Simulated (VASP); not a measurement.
# Re (P6_3/mmc) in VASP: a series of runs

The runs below take Re through single point, relaxation of cell and atoms, with PBE.

Program: VASP 6.6.1. These are calculated values, not measurements. Logs are shortened: lines on timing, memory, paths and dates and some standing lists are left out, and cuts for length are marked.

## 1. The cell of the first run

Symmetry: P6_3/mmc, No. 194, hexagonal system. The conventional cell has a = 2.775 Å, b = 2.775 Å, c = 4.484 Å, α = 90.00°, β = 90.00°, γ = 120.00°. Within 3.6 Å of Re (site symmetry -6m2) lie 12 Re at 2.76 to 2.77 Å.

## 2. Single point, PBE

INCAR

```
PREC = Accurate ; ENCUT = 520
EDIFF = 1E-6 ; ISMEAR = 0
SIGMA = 0.1 ; LREAL = F
LASPH = T ; NELM = 100
ALGO = Normal ; ISIF = 2
LWAVE = F ; LCHARG = F
GGA = PE ; NBANDS = 14
```

KPOINTS

```
regular mesh
0
Gamma
  18 18 10
```

POSCAR

```
Re
1.0
    2.7748470829      0.0000000000      0.0000000000
   -1.3874235414      2.4030880654      0.0000000000
    0.0000000000      0.0000000000      4.4841084307
Re
2
Direct
    0.3333333333      0.6666666667      0.2500000000
    0.6666666667      0.3333333333      0.7500000000
```

Potentials or basis: VASP PAW PBE potentials, release 64 (Re).

The run is started by

```
> cat potpaw_PBE.64/Re/POTCAR > POTCAR
> mpirun -np 1 vasp_std > vasp.out
```

OUTCAR:

```text
PREC = Accurate
   ENCUT = 520
   EDIFF = 1E-6
   ISMEAR = 0
   LREAL = F
   LASPH = T
   NELM = 100
   ISIF = 2
   GGA = PE

 ion  position               nearest neighbor table
   1  0.333  0.667  0.250-   2 2.76   2 2.76   2 2.76   2 2.76   2 2.76   2 2.76
   2  0.667  0.333  0.750-   1 2.76   1 2.76   1 2.76   1 2.76   1 2.76   1 2.76

  LATTYP: Found a hexagonal cell.
 ALAT       =     2.7748470829
 C/A-ratio  =     1.6159839792

  Lattice vectors:

 A1 = (   2.7748470829,   0.0000000000,   0.0000000000)
 A2 = (  -1.3874235414,   2.4030880654,   0.0000000000)
 A3 = (   0.0000000000,   0.0000000000,   4.4841084307)

Analysis of symmetry for initial positions (statically):
=====================================================================
 Subroutine PRICEL returns:
 Original cell was already a primitive cell.

 Routine SETGRP: Setting up the symmetry group for a
 hexagonal supercell.

 Subroutine GETGRP returns: Found 24 space group operations
 (whereof 12 operations were pure point group operations)
 out of a pool of 24 trial point group operations.

The static configuration has the point symmetry D_3d.
 The point group associated with its full space group is D_6h.

Analysis of symmetry for dynamics (positions and initial velocities):
=====================================================================
 Subroutine PRICEL returns:
 Original cell was already a primitive cell.

 Routine SETGRP: Setting up the symmetry group for a
 hexagonal supercell.

 Subroutine GETGRP returns: Found 24 space group operations
 (whereof 12 operations were pure point group operations)
 out of a pool of 24 trial point group operations.

The dynamic configuration has the point symmetry D_3d.
 The point group associated with its full space group is D_6h.

 Subroutine INISYM returns: Found 24 space group operations
 (whereof 12 operations are pure point group operations),
 and found     1 'primitive' translations

----------------------------------------------------------------------------------------

                                     Primitive cell

  volume of cell :      29.9009

  direct lattice vectors                    reciprocal lattice vectors
     2.774847083  0.000000000  0.000000000     0.360380219  0.208065617  0.000000000
    -1.387423541  2.403088065  0.000000000     0.000000000  0.416131233  0.000000000
     0.000000000  0.000000000  4.484108431     0.000000000  0.000000000  0.223009772

  length of vectors
     2.774847083  2.774847083  4.484108431     0.416131233  0.416131233  0.223009772

  position of ions in fractional coordinates (direct lattice)
     0.333333333  0.666666667  0.250000000
     0.666666667  0.333333333  0.750000000

  ion indices of the primitive-cell ions
   primitive index   ion index
                 1           1
                 2           2

----------------------------------------------------------------------------------------

 KPOINTS: regular mesh

Automatic generation of k-mesh.
 Grid dimensions read from file:
 generate k-points for:   18   18   10

 Generating k-lattice:

  Cartesian coordinates                     Fractional coordinates (reciprocal lattice)
     0.020021123  0.011559201  0.000000000     0.055555556 -0.000000000  0.000000000
     0.000000000  0.023118402  0.000000000     0.000000000  0.055555556  0.000000000
     0.000000000  0.000000000  0.022300977     0.000000000  0.000000000  0.100000000

  Length of vectors
     0.023118402  0.023118402  0.022300977

  Shift w.r.t. Gamma in fractional coordinates (k-lattice)
     0.000000000  0.000000000  0.000000000

 Subroutine IBZKPT returns following result:
 ===========================================

 Found    222 irreducible k-points:

 Following reciprocal coordinates:
            Coordinates               Weight
  0.000000  0.000000  0.000000      1.000000
  0.055556  0.000000  0.000000      6.000000
  0.111111  0.000000  0.000000      6.000000
  0.166667  0.000000  0.000000      6.000000
  0.222222  0.000000  0.000000      6.000000
  0.277778  0.000000  0.000000      6.000000
[... 16 lines left out ...]
  0.333333  0.111111  0.000000     12.000000
  0.388889  0.111111  0.000000     12.000000
 [... further k-points ...]
   k-points           NKPTS =    222   k-points in BZ     NKDIM =    222   number of bands    NBANDS=     14
   number of dos      NEDOS =    301   number of ions     NIONS =      2
   total plane-waves  NPLWV =  20736
   dimension x,y,z NGX =    24 NGY =   24 NGZ =   36
   dimension x,y,z NGXF=    48 NGYF=   48 NGZF=   72
   ions per type =               2
   NGX,Y,Z   is equivalent  to a cutoff of  14.38, 14.38, 13.35 a.u.
   NGXF,Y,Z  is equivalent  to a cutoff of  28.76, 28.76, 26.69 a.u.
 SYSTEM =  unknown system
   PREC   = accura    normal or accurate (medium, high low for compatibility)
   ISTART =      0    job   : 0-new  1-cont  2-samecut
   ICHARG =      2    charge: 1-file 2-atom 10-const
   ISPIN  =      1    spin polarized calculation?
   LNONCOLLINEAR =      F non collinear calculations
   LSORBIT =      F    spin-orbit coupling
   LASPH  =      T    aspherical Exc in radial PAW
   ENCUT  =  520.0 eV  38.22 Ry    6.18 a.u.   5.16  5.16  8.34*2*pi/ulx,y,z
   NELM   =    100;   NELMIN=  2; NELMDL= -5     # of ELM steps
   EDIFF  = 0.1E-05   stopping-criterion for ELM
   LREAL  =      F    real-space projection
   EDIFFG = 0.1E-04   stopping-criterion for IOM
   NSW    =      0    number of steps for IOM
   IBRION =     -1    ionic relax: 0-MD 1-quasi-New 2-CG
   NFREE  =      0    steps in history (QN), initial steepest desc. (CG)
   ISIF   =      2    stress and relaxation
   ISYM   =      2    0-nonsym 1-usesym 2-fastsym
   POTIM  = 0.5000    time-step for ionic-motion
   TEBEG  =    0.0;   TEEND  =   0.0 temperature during run
   PSTRESS=    0.0 pullay stress
   NELECT =      14.0000    total number of electrons
   NUPDOWN=      -1.0000    fix difference up-down
   EMIN   =  10.00;   EMAX   =-10.00  energy-range for DOS
   EFERMI =   0.00;   METHOD = LEGACY
   ISMEAR =     0;   SIGMA  =   0.10  broadening in eV -4-tet -1-fermi 0-gaus
   EFERMI_NEDOS =   21; number of points for ismear=-14 and -15
   IALGO  =     38    algorithm
   IMIX   =      4    mixing-type and parameters
     AMIX     =   0.40;   BMIX     =  1.00
     AMIX_MAG =   1.60;   BMIX_MAG =  1.00
  volume/ion in A,a.u.               =      14.95       100.89
  Fermi-wavevector in a.u.,A,eV,Ry     =   1.271225  2.402268 21.987205  1.616014
  Thomas-Fermi vector in A             =   2.404170
   LORBIT       =      0    0 simple, 1 ext, 2 COOP (PROOUT), +10 PAW based schemes
   GGA     = PE    functional components
   LHFCALC =     F    Hartree Fock is set to
   AEXX    =    0.0000 exact exchange contribution
   IVDW    =     0    specifies the selected vdW correction
   LEPSILON=     F    determine dielectric tensor
   LRPA    =     F    only Hartree local field effects (RPA)
 non-spin polarized calculation
 Gauss-broadening in eV      SIGMA  =   0.10
  energy-cutoff  :      520.00
  volume of cell :       29.90
 maximum number of plane-waves:       817
 NGX is ok and might be reduce to    24

 number of electron      14.0000000 magnetization

 Free energy of the ion-electron system (eV)
  ---------------------------------------------------
  ext. energy  EPLUGINS =         0.00000000
  ---------------------------------------------------
  free energy    TOTEN  =       -24.85450694 eV

  energy without entropy =      -24.84611857  energy(sigma->0) =      -24.85031276

 E-fermi :   7.6741     XC(G=0): -13.6428

 val. band max:        7.6687406718   @ k =   0.1667   0.0556   0.1000
 cond. band min:       7.6812313375   @ k =   0.3333   0.1667   0.4000
 fundamental gap:      0.0124906657
 Fermi energy:         7.6740676291

 k-point     1 :       0.0000    0.0000    0.0000
  band No.  band energies     occupation
      1      -2.0668      2.00000
      2       1.1820      2.00000
      3       6.1414      2.00000
      4       6.1527      2.00000
      5       6.1527      2.00000
      6       6.9657      2.00000
      7       6.9657      2.00000
      8       7.8810      0.00343
      9       7.8810      0.00343
     10       8.2671      0.00000
     11      10.9787      0.00000
     12      10.9787      0.00000
     13      17.4859      0.00000
     14      21.8195      0.00000

 k-point     2 :       0.0556    0.0000    0.0000
  band No.  band energies     occupation
      1      -1.9421      2.00000
      2       1.2996      2.00000
      3       5.7907      2.00000
      4       6.2662      2.00000
      5       6.4617      2.00000
      6       6.8760      2.00000
      7       7.0729      2.00000
      8       7.6190      1.56429
      9       7.7843      0.11891
     10       7.9635      0.00004
     11      11.0438      0.00000
     12      11.5520      0.00000
     13      17.4788      0.00000
     14      22.0962      0.00000

 k-point     3 :       0.1111    0.0000    0.0000
  band No.  band energies     occupation
      1      -1.5787      2.00000
      2       1.6306      2.00000
      3       5.3740      2.00000
      4       6.5797      2.00000
      5       6.6030      2.00000
      6       6.7139      2.00000
      7       6.8608      2.00000
      8       7.3901      1.99994
      9       7.5302      1.95815
     10       7.7359      0.38196
     11      11.2063      0.00000
     12      12.7198      0.00000
     13      17.4316      0.00000
     14      22.8570      0.00000
[... 324 lines left out ...]
 k-point    23 :       0.3333    0.1111    0.0000
  band No.  band energies     occupation
      1       1.9754      2.00000
      2       2.5128      2.00000
      3       2.9349      2.00000
      4       5.0177      2.00000
      5       5.6832      2.00000
      6       6.5575      2.00000
      7       6.7397      2.00000
      8       9.9069      0.00000
      9      10.9347      0.00000
     10      11.6543      0.00000
     11      12.2208      0.00000
     12      17.0569      0.00000
     13      17.6433      0.00000
     14      19.6454      0.00000

 k-point    24 :       0.3889    0.1111    0.0000
  band No.  band energies     occupation
      1       2.2027      2.00000
      2       2.3465      2.00000
      3       2.6740      2.00000
      4       5.4218      2.00000
      5       5.6570      2.00000
      6       6.3322      2.00000
      7       7.0686      2.00000
      8      10.8160      0.00000
      9      11.4029      0.00000
     10      11.6730      0.00000
     11      13.1949      0.00000
     12      15.9276      0.00000
     13      17.6949      0.00000
     14      18.8028      0.00000

 [... further k-points ...]
[... 5 lines left out ...]
  --------------------------------------------------------------------------------------
  -------------------------------------------------------------------------------------
  Total       -0.0914837     -0.0914837     -0.1204112     -0.0000000      0.0000000      0.0000000
  in kB       -4.9019545     -4.9019545     -6.4519762     -0.0000000      0.0000000      0.0000000
  external PRESSURE =      -5.4186284 kB  Pullay stress =       0.0000000 kB

 VOLUME and BASIS-vectors are now :
 -----------------------------------------------------------------------------
  energy-cutoff  :      520.00
  volume of cell :       29.90
      direct lattice vectors                 reciprocal lattice vectors
     2.774847083  0.000000000  0.000000000     0.360380219  0.208065617  0.000000000
    -1.387423541  2.403088065  0.000000000     0.000000000  0.416131233  0.000000000
     0.000000000  0.000000000  4.484108431     0.000000000  0.000000000  0.223009772

 POSITION                                       TOTAL-FORCE (eV/Angst)
 -----------------------------------------------------------------------------------
     -0.00000      1.60206      1.12103        -0.000000      0.000000      0.000000
      1.38742      0.80103      3.36308         0.000000     -0.000000      0.000000
 -----------------------------------------------------------------------------------
    total drift:                               -0.000000      0.000000     -0.000000

  FREE ENERGIE OF THE ION-ELECTRON SYSTEM (eV)
  ---------------------------------------------------
  free  energy   TOTEN  =       -24.8545069404 eV

  energy  without entropy=      -24.8461185701  energy(sigma->0) =      -24.85031276
```

It took 32 s on 1 thread of Intel Xeon 6975P-C (Granite Rapids), shared host; peak memory 0.22 GiB.

What came out:

```yaml
Free_energy: -24.8545 eV
Pressure: -0.5 GPa
Band_gap_on_the_k_mesh: zero (bands 7 and 8 overlap by 3.08 eV)
```

Caveat: spin-orbit coupling is left out, which moves the levels of the heavy elements.

## 3. Relaxation of cell and atoms, PBE

This run uses another cell than the first one, of 15.02 Å³/atom.

INCAR

```
PREC = Accurate
ENCUT = 600
EDIFF = 1E-7
ISMEAR = 0
SIGMA = 0.1
LREAL = False
LASPH = True
NELM = 100
ALGO = Normal
ISIF = 3
LWAVE = False
LCHARG = False
GGA = PE
IBRION = 2
NSW = 100
EDIFFG = -0.005
```

KPOINTS is that of step 2.

POSCAR

```
Re
1.0
    2.7999841138      0.0000000000      0.0000000000
   -1.3999920569      2.4248573728      0.0000000000
    0.0000000000      0.0000000000      4.4254529685
Re
2
Direct
    0.3333333333      0.6666666667      0.2500000000
    0.6666666667      0.3333333333      0.7500000000
```

Potentials or basis: VASP PAW PBE potentials, release 64 (Re).

The run is started by

```
> cat potpaw_PBE.64/Re/POTCAR > POTCAR
> mpirun -np 1 vasp_std > vasp.out
```

It took 1.7 min on 1 thread of Intel Xeon 6975P-C (Granite Rapids), shared host; peak memory 0.24 GiB.

The run converged. Its results:

```
Free energy                           : -24.8568 eV
Relaxed volume                        : 14.93 Å³/atom
Relaxed cell                          : a = 2.774 Å, b = 2.774 Å, c = 4.481 Å, α = 90.00°, β = 90.00°, γ = 120.00°
Space group after relaxing (to 0.1 Å) : P6_3/mmc (No. 194)
Energy gained by relaxing             : 6.8 meV/atom
Ionic steps                           : 5
Pressure after relaxing               : 0.0 GPa
Band gap on the k mesh                : zero (bands 7 and 8 overlap by 3.08 eV)
```

Step by step:
```
step  energy change (eV)  largest force (eV/Å)  pressure (GPa)  volume (Å³)
   1              0.0000                0.0000           -1.98        30.05
   2              0.0122                0.0000            8.50        29.23
   3             -0.0118                0.0000            2.08        29.71
   4             -0.0033                0.0000           -4.83        30.27
   5             -0.0135                0.0000           -0.03        29.87
```

Final structure:
```
CELL_PARAMETERS angstrom
2.77423 0.00000 0.00000
-1.38711 2.40255 0.00000
0.00000 0.00000 4.48143
ATOMIC_POSITIONS crystal
Re 0.33333 0.66667 0.25000
Re 0.66667 0.33333 0.75000
```

Levels at points of the mesh, in eV from the Fermi level:
| k point | band 4 | band 5 | band 6 | band 7 | band 8 | band 9 | band 10 | band 11 |
| --- | --- | --- | --- | --- | --- | --- | --- | --- |
| (0.00, 0.00, 0.00) | -1.52 | -1.52 | -0.71 | -0.71 | 0.20 | 0.20 | 0.60 | 3.31 |
| (0.50, 0.00, 0.00) | -1.87 | -1.71 | -1.34 | -0.58 | 3.89 | 4.28 | 4.41 | 5.94 |
| (0.00, 0.00, 0.50) | -2.32 | -1.65 | -1.65 | -1.65 | -1.65 | 2.51 | 2.51 | 2.51 |
| (0.50, 0.00, 0.50) | -3.99 | 0.41 | 0.41 | 0.91 | 0.91 | 4.20 | 4.20 | 4.69 |

Caveat: spin-orbit coupling is left out, which moves the levels of the heavy elements.

## 4. Single point, PBE

This run uses another cell than the first one, of 15.02 Å³/atom.

INCAR

```
SYSTEM = Re
ALGO     = Normal         ! electronic algorithm
EDIFF    = 1E-7           ! SCF threshold, eV
ENCUT    = 520            ! plane-wave cutoff, eV
GGA      = PE             ! functional
ISIF     = 2              ! what is computed and relaxed
ISMEAR   = 0              ! smearing method
LASPH    = .True.         ! aspherical terms in the spheres
LCHARG   = .False.        ! write CHGCAR
LREAL    = .False.        ! projectors in reciprocal space
LWAVE    = .False.        ! write WAVECAR
NBANDS   = 14             ! bands
NELM     = 100            ! most SCF steps
PREC     = Accurate       ! precision mode
SIGMA    = 0.1            ! smearing width, eV
```

KPOINTS

```
k-points
0
Gamma
  9 9 4
  0 0 0
```

POSCAR is that of step 3.

The run is started by

```
> cat potpaw_PBE.64/Re/POTCAR > POTCAR
> mpirun -np 1 vasp_std > vasp.out
```

Wall time 7.5 s (1 thread of Intel Xeon 6975P-C (Granite Rapids), shared host); peak memory 0.16 GiB.

The run converged. Its results:

- Free energy: -24.8355 eV
- Pressure: -2.2 GPa
- Band gap on the k mesh: zero (bands 7 and 8 overlap by 2.76 eV)

Stress tensor (GPa, compression positive):
```
-5.70  0.00  0.00
 0.00 -5.70  0.00
 0.00  0.00  4.79
```

Levels at points of the mesh, in eV from the Fermi level:
```
           k point  band 3  band 4  band 5  band 6  band 7  band 8  band 9  band 10  band 11  band 12
(0.00, 0.00, 0.00)   -1.53   -1.53   -1.23   -0.66   -0.66    0.03    0.03     0.85     3.30     3.30
(0.00, 0.00, 0.50)   -2.15   -2.15   -1.71   -1.71   -1.71   -1.71    2.53     2.53     2.53     2.53
```

Caveat: the stress differs along the axes, from -6 to 5 GPa; spin-orbit coupling is left out, which moves the levels of the heavy elements.

[end of part 1 of 2]

The gap in the log of VASP goes by the Fermi energy; the results here count the filled bands.